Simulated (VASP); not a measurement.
The system is GaAs.

```
CELL_PARAMETERS angstrom
0.08251 2.83060 2.83060
2.83060 0.08251 2.83060
2.83060 2.83060 0.08251
ATOMIC_POSITIONS crystal
Ga 0.00206 0.00206 0.00206
As 0.24794 0.24794 0.24794
```

This cell differs from its parent crystal: epitaxial 111 strain -3.0%.

Base run:

| Item | Value |
| --- | --- |
| Program | VASP 6.6.1 |
| Functional | PBE |
| Potentials or basis | VASP PAW PBE potentials, release 64 (Ga_d, As) |
| Cutoff | 520 eV |
| k mesh | 8 × 8 × 8 |
| Occupations | fermi-dirac, width 0.02 eV |
| Spin | no spin polarisation |

Its results: band gap on the k mesh 0.62 eV; pressure 6.9 GPa.

**Question.** The run is repeated on the same cell with these changes: functional from PBE to r2SCAN; occupations from fermi-dirac, width 0.02 eV to gaussian, width 0.01 eV. What comes out?

**Answer.** Band gap on the k mesh 1.09 eV; pressure 4.0 GPa.

Caveats: the cell stands under pressure; the PAW data sets were made with another functional, which shifts forces and pressure a little (at least some runs).

A k mesh can miss the band edges.

Wall time of the runs with 2 atoms in the input: PBE single point, 95 s; r2SCAN single point, 6.2 min. They ran on one MPI rank of Intel Xeon 8259CL. Launch command: `mpirun -np 1 vasp_std > vasp.out`. Each time covers all that its run computed. The hosts were shared, so the times are rough.
